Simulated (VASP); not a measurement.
# Si3B5 (P-4m2) in VASP: relaxation of cell and atoms with PBE

Aim: the relaxation of cell and atoms of Si3B5 with PBE.

Everything below comes from runs of VASP 6.6.1. Logs are shortened: lines on timing, memory, paths and dates and some standing lists are left out, and cuts for length are marked.

### 1 The cell of the first run

The structure is tetragonal, space group P-4m2 (No. 115). Conventional cell: a = 3.183 Å, b = 3.183 Å, c = 9.042 Å, α = 90.00°, β = 90.00°, γ = 90.00°. Si (site symmetry -4m2) has 8 Si at 2.36 to 3.18 Å within 3.2 Å. Within 2.7 Å of Si (site symmetry 2mm) lie 2 B at 2.01 Å and 2 Si at 2.36 Å. B (site symmetry 2mm) has 2 B at 1.70 Å and 2 Si at 2.01 Å within 2.3 Å. Within 2.3 Å of B (site symmetry 2mm) lie 4 B at 1.70 to 1.85 Å. B (site symmetry -4m2) has 4 B at 1.85 Å within 2.5 Å.

### 2 Relaxation of cell and atoms, PBE

Contents of INCAR:

```
ALGO     = Normal         # electronic algorithm
EDIFF    = 1E-7           # SCF threshold, eV
EDIFFG   = -0.01          # ionic threshold
ENCUT    = 600            # plane-wave cutoff, eV
GGA      = PE             # functional
IBRION   = 2              # ionic algorithm
ISIF     = 3              # what is computed and relaxed
ISMEAR   = 0              # smearing method
LASPH    = T              # aspherical terms in the spheres
LCHARG   = F              # write CHGCAR
LREAL    = F              # projectors in reciprocal space
LWAVE    = F              # write WAVECAR
NELM     = 100            # most SCF steps
NSW      = 100            # ionic steps
PREC     = Accurate       # precision mode
SIGMA    = 0.1            # smearing width, eV
```

Contents of KPOINTS:

```
k-points
0
Gamma
  10 10 4
```

Contents of POSCAR:

```
Si3B5
1.0
    3.1832482631      0.0000000000      0.0000000000
    0.0000000000      3.1832482631      0.0000000000
    0.0000000000      0.0000000000      9.0416885361
Si B
3 5
Direct
    0.0000000000      0.0000000000      0.0000000000
    0.5000000000      0.0000000000      0.1921079616
    0.0000000000      0.5000000000      0.8078920384
    0.5000000000      0.5000000000      0.6718815223
    0.5000000000      0.5000000000      0.3281184777
    0.0000000000      0.5000000000      0.3951725942
    0.0000000000      0.0000000000      0.5000000000
    0.5000000000      0.0000000000      0.6048274058
```

Potentials or basis: VASP PAW PBE potentials, release 64 (Si, B).

Run with:

```console
$ cat potpaw_PBE.64/Si/POTCAR potpaw_PBE.64/B/POTCAR > POTCAR
$ mpirun -np 1 vasp_std > vasp.out
```

OUTCAR:

```text
EDIFF = 1E-7
   EDIFFG = -0.01
   ENCUT = 600
   GGA = PE
   IBRION = 2
   ISIF = 3
   ISMEAR = 0
   LASPH = T
   LREAL = F
   NELM = 100
   NSW = 100
   PREC = Accurate

 ion  position               nearest neighbor table
   1  0.000  0.000  0.000-   2 2.36   3 2.36   3 2.36   2 2.36
   2  0.500  0.000  0.192-   5 2.01   5 2.01   1 2.36   1 2.36
   3  0.000  0.500  0.808-   4 2.01   4 2.01   1 2.36   1 2.36
   4  0.500  0.500  0.672-   8 1.70   8 1.70   3 2.01   3 2.01
   5  0.500  0.500  0.328-   6 1.70   6 1.70   2 2.01   2 2.01
   6  0.000  0.500  0.395-   5 1.70   5 1.70   7 1.85   7 1.85
   7  0.000  0.000  0.500-   6 1.85   8 1.85   6 1.85   8 1.85
   8  0.500  0.000  0.605-   4 1.70   4 1.70   7 1.85   7 1.85

  LATTYP: Found a simple tetragonal cell.
 ALAT       =     3.1832482631
 C/A-ratio  =     2.8403969118

  Lattice vectors:

 A1 = (   3.1832482631,   0.0000000000,   0.0000000000)
 A2 = (   0.0000000000,   3.1832482631,   0.0000000000)
 A3 = (   0.0000000000,   0.0000000000,   9.0416885361)

Analysis of symmetry for initial positions (statically):
=====================================================================
 Subroutine PRICEL returns:
 Original cell was already a primitive cell.

 Routine SETGRP: Setting up the symmetry group for a
 simple tetragonal supercell.

 Subroutine GETGRP returns: Found  8 space group operations
 (whereof  8 operations were pure point group operations)
 out of a pool of 16 trial point group operations.

The static configuration has the point symmetry D_2d.

Analysis of symmetry for dynamics (positions and initial velocities):
=====================================================================
 Subroutine PRICEL returns:
 Original cell was already a primitive cell.

 Routine SETGRP: Setting up the symmetry group for a
 simple tetragonal supercell.

 Subroutine GETGRP returns: Found  8 space group operations
 (whereof  8 operations were pure point group operations)
 out of a pool of 16 trial point group operations.

The dynamic configuration has the point symmetry D_2d.

 Subroutine INISYM returns: Found  8 space group operations
 (whereof  8 operations are pure point group operations),
 and found     1 'primitive' translations

----------------------------------------------------------------------------------------

                                     Primitive cell

  volume of cell :      91.6201

  direct lattice vectors                    reciprocal lattice vectors
     3.183248263  0.000000000  0.000000000     0.314144521  0.000000000  0.000000000
     0.000000000  3.183248263  0.000000000     0.000000000  0.314144521  0.000000000
     0.000000000  0.000000000  9.041688536     0.000000000  0.000000000  0.110598811

  length of vectors
     3.183248263  3.183248263  9.041688536     0.314144521  0.314144521  0.110598811

  position of ions in fractional coordinates (direct lattice)
     0.000000000  0.000000000  0.000000000
     0.500000000  0.000000000  0.192107962
     0.000000000  0.500000000  0.807892038
     0.500000000  0.500000000  0.671881522
     0.500000000  0.500000000  0.328118478
     0.000000000  0.500000000  0.395172594
     0.000000000  0.000000000  0.500000000
     0.500000000  0.000000000  0.604827406

  ion indices of the primitive-cell ions
   primitive index   ion index
                 1           1
                 2           2
                 3           3
                 4           4
                 5           5
                 6           6
                 7           7
                 8           8

----------------------------------------------------------------------------------------

 KPOINTS: k-points

Automatic generation of k-mesh.
 Grid dimensions read from file:
 generate k-points for:   10   10    4

 Generating k-lattice:

  Cartesian coordinates                     Fractional coordinates (reciprocal lattice)
     0.031414452  0.000000000  0.000000000     0.100000000  0.000000000  0.000000000
     0.000000000  0.031414452  0.000000000     0.000000000  0.100000000  0.000000000
     0.000000000  0.000000000  0.027649703     0.000000000  0.000000000  0.250000000

  Length of vectors
     0.031414452  0.031414452  0.027649703

  Shift w.r.t. Gamma in fractional coordinates (k-lattice)
     0.000000000  0.000000000  0.000000000

 Subroutine IBZKPT returns following result:
 ===========================================

 Found     63 irreducible k-points:

 Following reciprocal coordinates:
            Coordinates               Weight
  0.000000  0.000000  0.000000      1.000000
  0.100000  0.000000  0.000000      4.000000
  0.200000  0.000000  0.000000      4.000000
  0.300000  0.000000  0.000000      4.000000
  0.400000  0.000000  0.000000      4.000000
  0.500000  0.000000  0.000000      2.000000
[... 16 lines left out ...]
  0.100000  0.000000  0.250000      8.000000
  0.200000  0.000000  0.250000      8.000000
 [... further k-points ...]
   k-points           NKPTS =     63   k-points in BZ     NKDIM =     63   number of bands    NBANDS=     18
   number of dos      NEDOS =    301   number of ions     NIONS =      8
   total plane-waves  NPLWV =  56448
   dimension x,y,z NGX =    28 NGY =   28 NGZ =   72
   dimension x,y,z NGXF=    56 NGYF=   56 NGZF=  144
   ions per type =               3   5
   NGX,Y,Z   is equivalent  to a cutoff of  14.62, 14.62, 13.24 a.u.
   NGXF,Y,Z  is equivalent  to a cutoff of  29.25, 29.25, 26.48 a.u.
 SYSTEM =  unknown system
   PREC   = accura    normal or accurate (medium, high low for compatibility)
   ISTART =      0    job   : 0-new  1-cont  2-samecut
   ICHARG =      2    charge: 1-file 2-atom 10-const
   ISPIN  =      1    spin polarized calculation?
   LNONCOLLINEAR =      F non collinear calculations
   LSORBIT =      F    spin-orbit coupling
   LASPH  =      T    aspherical Exc in radial PAW
   ENCUT  =  600.0 eV  44.10 Ry    6.64 a.u.   6.36  6.36 18.06*2*pi/ulx,y,z
   NELM   =    100;   NELMIN=  2; NELMDL= -5     # of ELM steps
   EDIFF  = 0.1E-06   stopping-criterion for ELM
   LREAL  =      F    real-space projection
   EDIFFG = -.1E-01   stopping-criterion for IOM
   NSW    =    100    number of steps for IOM
   IBRION =      2    ionic relax: 0-MD 1-quasi-New 2-CG
   NFREE  =      1    steps in history (QN), initial steepest desc. (CG)
   ISIF   =      3    stress and relaxation
   ISYM   =      2    0-nonsym 1-usesym 2-fastsym
   POTIM  = 0.5000    time-step for ionic-motion
   TEBEG  =    0.0;   TEEND  =   0.0 temperature during run
   PSTRESS=    0.0 pullay stress
   NELECT =      27.0000    total number of electrons
   NUPDOWN=      -1.0000    fix difference up-down
   EMIN   =  10.00;   EMAX   =-10.00  energy-range for DOS
   EFERMI =   0.00;   METHOD = LEGACY
   ISMEAR =     0;   SIGMA  =   0.10  broadening in eV -4-tet -1-fermi 0-gaus
   EFERMI_NEDOS =   21; number of points for ismear=-14 and -15
   IALGO  =     38    algorithm
   IMIX   =      4    mixing-type and parameters
     AMIX     =   0.40;   BMIX     =  1.00
     AMIX_MAG =   1.60;   BMIX_MAG =  1.00
  volume/ion in A,a.u.               =      11.45        77.29
  Fermi-wavevector in a.u.,A,eV,Ry     =   1.089430  2.058724 16.148172  1.186857
  Thomas-Fermi vector in A             =   2.225633
   LORBIT       =      0    0 simple, 1 ext, 2 COOP (PROOUT), +10 PAW based schemes
   GGA     = PE    functional components
   LHFCALC =     F    Hartree Fock is set to
   AEXX    =    0.0000 exact exchange contribution
   IVDW    =     0    specifies the selected vdW correction
   LEPSILON=     F    determine dielectric tensor
   LRPA    =     F    only Hartree local field effects (RPA)
 conjugate gradient relaxation of ions
 non-spin polarized calculation
 Gauss-broadening in eV      SIGMA  =   0.10
  energy-cutoff  :      600.00
  volume of cell :       91.62
 maximum number of plane-waves:      3084
 NGX is ok and might be reduce to    28

--------------------------------------- Ionic step        1  -------------------------------------------

 number of electron      26.9999999 magnetization

 Free energy of the ion-electron system (eV)
  ---------------------------------------------------
  ext. energy  EPLUGINS =         0.00000000
  ---------------------------------------------------
  free energy    TOTEN  =       -45.26017708 eV

  energy without entropy =      -45.25061628  energy(sigma->0) =      -45.25539668

------------------------ aborting loop because EDIFF is reached ----------------------------------------

  FORCE on cell =-STRESS in cart. coord.  units (eV):
  Direction    XX          YY          ZZ          XY          YZ          ZX
  --------------------------------------------------------------------------------------
  -------------------------------------------------------------------------------------
  Total       -0.0600370     -0.0600370      0.5577277      0.0000000      0.0000000      0.0000000
  in kB       -1.0498779     -1.0498779      9.7530902      0.0000000      0.0000000      0.0000000
  external PRESSURE =       2.5511114 kB  Pullay stress =       0.0000000 kB
[... 195 lines left out ...]
  energy  without entropy=      -45.2584160580  energy(sigma->0) =      -45.26318725

--------------------------------------- Ionic step        6  -------------------------------------------

 number of electron      27.0000000 magnetization

 Free energy of the ion-electron system (eV)
  ---------------------------------------------------
  ext. energy  EPLUGINS =         0.00000000
  ---------------------------------------------------
  free energy    TOTEN  =       -45.26818616 eV

  energy without entropy =      -45.25870105  energy(sigma->0) =      -45.26344361

 E-fermi :   6.2901     XC(G=0): -10.7155

 val. band max:        6.2679623322   @ k =   0.5000   0.0000   0.5000
 cond. band min:       6.2912384544   @ k =   0.1000   0.0000   0.5000
 fundamental gap:      0.0232761223
 Fermi energy:         6.2901448314

 k-point     1 :       0.0000    0.0000    0.0000
  band No.  band energies     occupation
      1      -7.0288      2.00000
      2      -5.6356      2.00000
      3      -5.2328      2.00000
      4      -0.9568      2.00000
      5      -0.8978      2.00000
      6       3.0119      2.00000
[... 10 lines left out ...]
     17       9.4055      0.00000
     18       9.6458      0.00000
[... 466 lines left out ...]
      2      -5.6427      2.00000
      3      -4.0721      2.00000
      4      -1.8922      2.00000
      5       0.2945      2.00000
      6       1.3868      2.00000
[... 10 lines left out ...]
     17       9.6049      0.00000
     18      10.0197      0.00000

 [... further k-points ...]

------------------------ aborting loop because EDIFF is reached ----------------------------------------

  FORCE on cell =-STRESS in cart. coord.  units (eV):
  Direction    XX          YY          ZZ          XY          YZ          ZX
  --------------------------------------------------------------------------------------
  -------------------------------------------------------------------------------------
  Total       -0.0064569     -0.0064569      0.0073495      0.0000000      0.0000000      0.0000000
  in kB       -0.1126343     -0.1126343      0.1282053      0.0000000      0.0000000      0.0000000
  external PRESSURE =      -0.0323544 kB  Pullay stress =       0.0000000 kB
[... 23 lines left out ...]
  FREE ENERGIE OF THE ION-ELECTRON SYSTEM (eV)
  ---------------------------------------------------
  free  energy   TOTEN  =       -45.2681861578 eV

  energy  without entropy=      -45.2587010537  energy(sigma->0) =      -45.26344361

 reached required accuracy - stopping structural energy minimisation
```

Wall time 4 min (1 thread of Intel Xeon 6975P-C (Granite Rapids), shared host); peak memory 0.28 GiB.

What came out:

- Free energy: -45.2682 eV
- Relaxed volume: 11.48 Å³/atom
- Relaxed cell: a = 3.180 Å, b = 3.180 Å, c = 9.080 Å, α = 90.00°, β = 90.00°, γ = 90.00°
- Space group after relaxing (to 0.1 Å): P-4m2 (No. 115)
- Energy gained by relaxing: 1.0 meV/atom
- Ionic steps: 6
- Pressure after relaxing: 0.0 GPa
- Largest force after relaxing: 0.008 eV/Å
- Band gap on the k mesh: zero (an odd number of electrons rules out a gap without spin polarisation)

Forces in eV/Å, atoms in the order of the input:
```
Si   0.000  0.000  0.000
Si   0.000  0.000  0.007
Si   0.000  0.000 -0.007
B    0.000  0.000 -0.008
B    0.000  0.000  0.008
B    0.000  0.000  0.002
B    0.000  0.000  0.000
B    0.000  0.000 -0.002
```

The path:
```
step  energy change (eV)  largest force (eV/Å)  pressure (GPa)  volume (Å³)
   1              0.0000                0.1824            0.26        91.62
   2             -0.0067                0.0865           -0.03        91.86
   3             -0.0072                0.0567           -0.14        91.95
   4             -0.0077                0.0351            0.05        91.82
   5             -0.0078                0.0307            0.20        91.72
   6             -0.0080                0.0077            0.00        91.85
```

Final structure:
```
CELL_PARAMETERS angstrom
3.18048 0.00000 0.00000
0.00000 3.18048 0.00000
0.00000 0.00000 9.07986
ATOMIC_POSITIONS crystal
Si 0.00000 0.00000 0.00000
Si 0.50000 0.00000 0.19342
Si 0.00000 0.50000 0.80658
B 0.50000 0.50000 0.67274
B 0.50000 0.50000 0.32726
B 0.00000 0.50000 0.39740
B 0.00000 0.00000 0.50000
B 0.50000 0.00000 0.60260
```

Levels at points of the mesh, in eV from the Fermi level:
```
           k point  band 11  band 12  band 13  band 14  band 15  band 16
(0.00, 0.00, 0.00)    -0.04     0.58     0.58     2.47     2.47     2.75
(0.50, 0.00, 0.00)    -1.65    -0.43     0.34     1.17     1.38     2.03
(0.50, 0.50, 0.00)    -4.09    -3.57    -2.04    -1.55    -1.55    -1.50
(0.00, 0.00, 0.50)     1.17     1.17     1.24     1.67     1.67     2.24
(0.50, 0.00, 0.50)    -1.29    -0.43    -0.04    -0.02     0.33     2.01
(0.50, 0.50, 0.50)    -3.64    -3.26    -3.03    -2.16    -2.16    -2.02
```

Caveat: an odd number of electrons without spin polarisation forces a metal; a magnetic or distorted state may lie lower.

The gap in the log of VASP goes by the Fermi energy; the results here count the filled bands.